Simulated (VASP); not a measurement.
# N (P6_3/mmc) in VASP: single point with r2SCAN

Aim: the single point of N with r2SCAN.

Program: VASP 6.6.1. These are calculated values, not measurements. Logs are shortened: lines on timing, memory, paths and dates and some standing lists are left out, and cuts for length are marked.

## 1. The cell of the first run

It takes space group P6_3/mmc (No. 194, hexagonal). The conventional cell has a = 4.167 Å, b = 4.167 Å, c = 7.006 Å, α = 90.00°, β = 90.00°, γ = 120.00°. N (site symmetry 3m) has 1 N at 1.11 Å within 1.5 Å.

## 2. Single point, r2SCAN

Contents of POSCAR:

```
N
1.0
    4.1672328106      0.0000000000      0.0000000000
   -2.0836164053      3.6089294775      0.0000000000
    0.0000000000      0.0000000000      7.0060035100
N
4
Direct
    0.3333333333      0.6666666667      0.3289300400
    0.3333333333      0.6666666667      0.1710699600
    0.6666666667      0.3333333333      0.8289300400
    0.6666666667      0.3333333333      0.6710699600
```

Contents of INCAR.step1:

```
PREC     = Accurate       # precision mode
ENCUT    = 660            # plane-wave cutoff, eV
ISMEAR   = -1             # smearing method
SIGMA    = 0.02           # smearing width, eV
LREAL    = False          # projectors in reciprocal space
LASPH    = True           # aspherical terms in the spheres
NELM     = 120            # most SCF steps
NBANDS   = 18             # bands
GGA      = PE             # functional
ALGO     = Normal         # electronic algorithm
EDIFF    = 1E-5           # SCF threshold, eV
LWAVE    = True           # write WAVECAR
LCHARG   = False          # write CHGCAR
GGA_COMPAT= False
```

Contents of INCAR.step2:

```
PREC     = Accurate       # precision mode
ENCUT    = 660            # plane-wave cutoff, eV
EDIFF    = 1E-6           # SCF threshold, eV
ISMEAR   = -1             # smearing method
SIGMA    = 0.02           # smearing width, eV
LREAL    = False          # projectors in reciprocal space
LASPH    = True           # aspherical terms in the spheres
NELM     = 120            # most SCF steps
ALGO     = Normal         # electronic algorithm
ISIF     = 2              # what is computed and relaxed
LWAVE    = False          # write WAVECAR
LCHARG   = False          # write CHGCAR
METAGGA  = R2SCAN         # meta-GGA
LMIXTAU  = True         
NBANDS   = 18             # bands
ISTART   = 1            
GGA_COMPAT= False
```

Contents of KPOINTS:

```
Automatic mesh
0
Gamma
  7 7 4
```

Potentials or basis: VASP PAW PBE potentials, release 64 (N).

Command:

```console
cat potpaw_PBE.64/N/POTCAR > POTCAR
cp INCAR.step1 INCAR
mpirun -np 1 vasp_std > vasp.out
cp INCAR.step2 INCAR
mpirun -np 1 vasp_std > vasp.out
```

OUTCAR:

```text
PREC = Accurate
   ENCUT = 660
   EDIFF = 1E-6
   ISMEAR = -1
   LREAL = False
   LASPH = True
   NELM = 120
   ISIF = 2
   METAGGA = R2SCAN
   ISTART = 1

 ion  position               nearest neighbor table
   1  0.333  0.667  0.329-   2 1.11
   2  0.333  0.667  0.171-   1 1.11
   3  0.667  0.333  0.829-   4 1.11
   4  0.667  0.333  0.671-   3 1.11

  LATTYP: Found a hexagonal cell.
 ALAT       =     4.1672328106
 C/A-ratio  =     1.6812124084

  Lattice vectors:

 A1 = (   4.1672328106,   0.0000000000,   0.0000000000)
 A2 = (  -2.0836164053,   3.6089294775,   0.0000000000)
 A3 = (   0.0000000000,   0.0000000000,   7.0060035100)

Analysis of symmetry for initial positions (statically):
=====================================================================
 Subroutine PRICEL returns:
 Original cell was already a primitive cell.

 Routine SETGRP: Setting up the symmetry group for a
 hexagonal supercell.

 Subroutine GETGRP returns: Found 24 space group operations
 (whereof 12 operations were pure point group operations)
 out of a pool of 24 trial point group operations.

The static configuration has the point symmetry D_3d.
 The point group associated with its full space group is D_6h.

Analysis of symmetry for dynamics (positions and initial velocities):
=====================================================================
 Subroutine PRICEL returns:
 Original cell was already a primitive cell.

 Routine SETGRP: Setting up the symmetry group for a
 hexagonal supercell.

 Subroutine GETGRP returns: Found 24 space group operations
 (whereof 12 operations were pure point group operations)
 out of a pool of 24 trial point group operations.

The dynamic configuration has the point symmetry D_3d.
 The point group associated with its full space group is D_6h.

 Subroutine INISYM returns: Found 24 space group operations
 (whereof 12 operations are pure point group operations),
 and found     1 'primitive' translations

----------------------------------------------------------------------------------------

                                     Primitive cell

  volume of cell :     105.3650

  direct lattice vectors                    reciprocal lattice vectors
     4.167232811  0.000000000  0.000000000     0.239967395  0.138545240  0.000000000
    -2.083616405  3.608929477  0.000000000     0.000000000  0.277090480  0.000000000
     0.000000000  0.000000000  7.006003510     0.000000000  0.000000000  0.142734727

  length of vectors
     4.167232811  4.167232811  7.006003510     0.277090480  0.277090480  0.142734727

  position of ions in fractional coordinates (direct lattice)
     0.333333333  0.666666667  0.328930040
     0.333333333  0.666666667  0.171069960
     0.666666667  0.333333333  0.828930040
     0.666666667  0.333333333  0.671069960

  ion indices of the primitive-cell ions
   primitive index   ion index
                 1           1
                 2           2
                 3           3
                 4           4

----------------------------------------------------------------------------------------

 KPOINTS: Automatic mesh

Automatic generation of k-mesh.
 Grid dimensions read from file:
 generate k-points for:    7    7    4

 Generating k-lattice:

  Cartesian coordinates                     Fractional coordinates (reciprocal lattice)
     0.034281056  0.019792177  0.000000000     0.142857143  0.000000000  0.000000000
     0.000000000  0.039584354  0.000000000     0.000000000  0.142857143  0.000000000
     0.000000000  0.000000000  0.035683682     0.000000000  0.000000000  0.250000000

  Length of vectors
     0.039584354  0.039584354  0.035683682

  Shift w.r.t. Gamma in fractional coordinates (k-lattice)
     0.000000000  0.000000000  0.000000000

 Subroutine IBZKPT returns following result:
 ===========================================

 Found     24 irreducible k-points:

 Following reciprocal coordinates:
            Coordinates               Weight
  0.000000  0.000000  0.000000      1.000000
  0.142857  0.000000  0.000000      6.000000
  0.285714  0.000000  0.000000      6.000000
  0.428571  0.000000  0.000000      6.000000
  0.142857  0.142857  0.000000      6.000000
  0.285714  0.142857  0.000000     12.000000
[... 16 lines left out ...]
  0.428571  0.142857  0.500000      6.000000
  0.285714  0.285714  0.500000      6.000000
   k-points           NKPTS =     24   k-points in BZ     NKDIM =     24   number of bands    NBANDS=     18
   number of dos      NEDOS =    301   number of ions     NIONS =      4
   total plane-waves  NPLWV =  77760
   dimension x,y,z NGX =    36 NGY =   36 NGZ =   60
   dimension x,y,z NGXF=    72 NGYF=   72 NGZF=  120
   ions per type =               4
   NGX,Y,Z   is equivalent  to a cutoff of  14.36, 14.36, 14.24 a.u.
   NGXF,Y,Z  is equivalent  to a cutoff of  28.72, 28.72, 28.47 a.u.
 SYSTEM =  unknown system
   PREC   = accura    normal or accurate (medium, high low for compatibility)
   ISTART =      1    job   : 0-new  1-cont  2-samecut
   ICHARG =      0    charge: 1-file 2-atom 10-const
   ISPIN  =      1    spin polarized calculation?
   LNONCOLLINEAR =      F non collinear calculations
   LSORBIT =      F    spin-orbit coupling
   LASPH  =      T    aspherical Exc in radial PAW
   ENCUT  =  660.0 eV  48.51 Ry    6.96 a.u.   8.73  8.73 14.68*2*pi/ulx,y,z
   NELM   =    120;   NELMIN=  2; NELMDL=  0     # of ELM steps
   EDIFF  = 0.1E-05   stopping-criterion for ELM
   LREAL  =      F    real-space projection
   EDIFFG = 0.1E-04   stopping-criterion for IOM
   NSW    =      0    number of steps for IOM
   IBRION =     -1    ionic relax: 0-MD 1-quasi-New 2-CG
   NFREE  =      0    steps in history (QN), initial steepest desc. (CG)
   ISIF   =      2    stress and relaxation
   ISYM   =      2    0-nonsym 1-usesym 2-fastsym
   POTIM  = 0.5000    time-step for ionic-motion
   TEBEG  =    0.0;   TEEND  =   0.0 temperature during run
   PSTRESS=    0.0 pullay stress
   NELECT =      20.0000    total number of electrons
   NUPDOWN=      -1.0000    fix difference up-down
   EMIN   =  10.00;   EMAX   =-10.00  energy-range for DOS
   EFERMI =   0.00;   METHOD = LEGACY
   ISMEAR =    -1;   SIGMA  =   0.02  broadening in eV -4-tet -1-fermi 0-gaus
   EFERMI_NEDOS =   21; number of points for ismear=-14 and -15
   IALGO  =     38    algorithm
   IMIX   =      4    mixing-type and parameters
     AMIX     =   0.40;   BMIX     =  1.00
     AMIX_MAG =   1.60;   BMIX_MAG =  1.00
  volume/ion in A,a.u.               =      26.34       177.76
  Fermi-wavevector in a.u.,A,eV,Ry     =   0.940848  1.777944 12.043801  0.885194
  Thomas-Fermi vector in A             =   2.068300
   LORBIT       =      0    0 simple, 1 ext, 2 COOP (PROOUT), +10 PAW based schemes
   METAGGA = R2SCAN    functional components
   LHFCALC =     F    Hartree Fock is set to
   AEXX    =    0.0000 exact exchange contribution
   IVDW    =     0    specifies the selected vdW correction
   LEPSILON=     F    determine dielectric tensor
   LRPA    =     F    only Hartree local field effects (RPA)
 non-spin polarized calculation
  energy-cutoff  :      660.00
  volume of cell :      105.37
 maximum number of plane-waves:      4076
 NGX is ok and might be reduce to    36

 number of electron      19.9999999 magnetization

 Free energy of the ion-electron system (eV)
  ---------------------------------------------------
  ext. energy  EPLUGINS =         0.00000000
  ---------------------------------------------------
  free energy    TOTEN  =       -36.46758888 eV

  energy without entropy =      -36.46758888  energy(sigma->0) =      -36.46758888

 E-fermi :  -6.8806     XC(G=0):  -5.9078

 val. band max:       -7.2715968487   @ k =   0.0000   0.0000   0.0000
 cond. band min:       0.4675178932   @ k =   0.2857   0.2857   0.0000
 fundamental gap:      7.7391147419
 Fermi energy:        -6.8806068692

 k-point     1 :       0.0000    0.0000    0.0000
  band No.  band energies     occupation
      1     -26.7461      2.00000
      2     -26.7202      2.00000
      3     -11.7197      2.00000
      4     -11.0022      2.00000
      5      -8.9241      2.00000
      6      -8.9241      2.00000
[... 10 lines left out ...]
     17       6.4026      0.00000
     18      10.5090      0.00000

 k-point     2 :       0.1429    0.0000    0.0000
  band No.  band energies     occupation
      1     -26.7424      2.00000
      2     -26.7188      2.00000
      3     -11.6792      2.00000
      4     -11.0242      2.00000
      5      -8.9803      2.00000
      6      -8.9436      2.00000
[... 10 lines left out ...]
     17       6.7582      0.00000
     18       9.1752      0.00000

 k-point     3 :       0.2857    0.0000    0.0000
  band No.  band energies     occupation
      1     -26.7336      2.00000
      2     -26.7162      2.00000
      3     -11.5727      2.00000
      4     -11.0884      2.00000
      5      -9.1217      2.00000
      6      -9.0388      2.00000
[... 10 lines left out ...]
     17       7.6298      0.00000
     18       7.6929      0.00000

 k-point     4 :       0.4286    0.0000    0.0000
  band No.  band energies     occupation
      1     -26.7253      2.00000
      2     -26.7153      2.00000
      3     -11.4520      2.00000
      4     -11.1748      2.00000
      5      -9.2222      2.00000
      6      -9.1161      2.00000
[... 375 lines left out ...]
      4     -11.3383      2.00000
      5      -9.0795      2.00000
      6      -9.0795      2.00000
[... 10 lines left out ...]
     17       7.3740      0.00000
     18       7.3740      0.00000

 k-point    23 :       0.4286    0.1429    0.5000
  band No.  band energies     occupation
      1     -26.7190      2.00000
      2     -26.7190      2.00000
      3     -11.3240      2.00000
      4     -11.3240      2.00000
      5      -9.1135      2.00000
      6      -9.1135      2.00000
[... 10 lines left out ...]
     17       6.6074      0.00000
     18       6.6074      0.00000

 k-point    24 :       0.2857    0.2857    0.5000
  band No.  band energies     occupation
      1     -26.7184      2.00000
      2     -26.7184      2.00000
      3     -11.3203      2.00000
      4     -11.3203      2.00000
      5      -9.0820      2.00000
      6      -9.0820      2.00000
[... 10 lines left out ...]
     17       6.7877      0.00000
     18       6.7877      0.00000

------------------------ aborting loop because EDIFF is reached ----------------------------------------

  FORCE on cell =-STRESS in cart. coord.  units (eV):
  Direction    XX          YY          ZZ          XY          YZ          ZX
  --------------------------------------------------------------------------------------
  -------------------------------------------------------------------------------------
  Total       -0.0310755     -0.0310755      0.0664949      0.0000000      0.0000000      0.0000000
  in kB       -0.4725331     -0.4725331      1.0111193      0.0000000      0.0000000      0.0000000
  external PRESSURE =       0.0220177 kB  Pullay stress =       0.0000000 kB

 VOLUME and BASIS-vectors are now :
 -----------------------------------------------------------------------------
  energy-cutoff  :      660.00
  volume of cell :      105.37
      direct lattice vectors                 reciprocal lattice vectors
     4.167232811  0.000000000  0.000000000     0.239967395  0.138545240  0.000000000
    -2.083616405  3.608929477  0.000000000     0.000000000  0.277090480  0.000000000
     0.000000000  0.000000000  7.006003510     0.000000000  0.000000000  0.142734727

 POSITION                                       TOTAL-FORCE (eV/Angst)
 -----------------------------------------------------------------------------------
     -0.00000      2.40595      2.30449        -0.000000      0.000000      0.008840
     -0.00000      2.40595      1.19852         0.000000      0.000000     -0.008840
      2.08362      1.20298      5.80749        -0.000000     -0.000000      0.008840
      2.08362      1.20298      4.70152         0.000000     -0.000000     -0.008840
 -----------------------------------------------------------------------------------
    total drift:                               -0.000000      0.000000      0.000000

  FREE ENERGIE OF THE ION-ELECTRON SYSTEM (eV)
  ---------------------------------------------------
  free  energy   TOTEN  =       -36.4675888765 eV

  energy  without entropy=      -36.4675888765  energy(sigma->0) =      -36.46758888
```

It took 3.2 min on 1 thread of Intel Xeon 8481C, shared host; peak memory 0.29 GiB.

Results:

* Free energy: -36.4676 eV
* Pressure: 0.0 GPa
* Largest force: 0.009 eV/Å
* Band gap on the k mesh: 7.74 eV (least direct gap 8.02 eV)

Forces on the atoms (eV/Å):
```
N    0.000  0.000  0.009
N    0.000  0.000 -0.009
N    0.000  0.000  0.009
N    0.000  0.000 -0.009
```

Stress tensor (GPa, compression positive):
```
-0.05  0.00  0.00
 0.00 -0.05  0.00
 0.00  0.00  0.10
```

Caveat: the standard files for N, O and F lose accuracy on very short bonds; the PAW data sets were made with another functional, which shifts forces and pressure a little. A k mesh can miss the band edges.
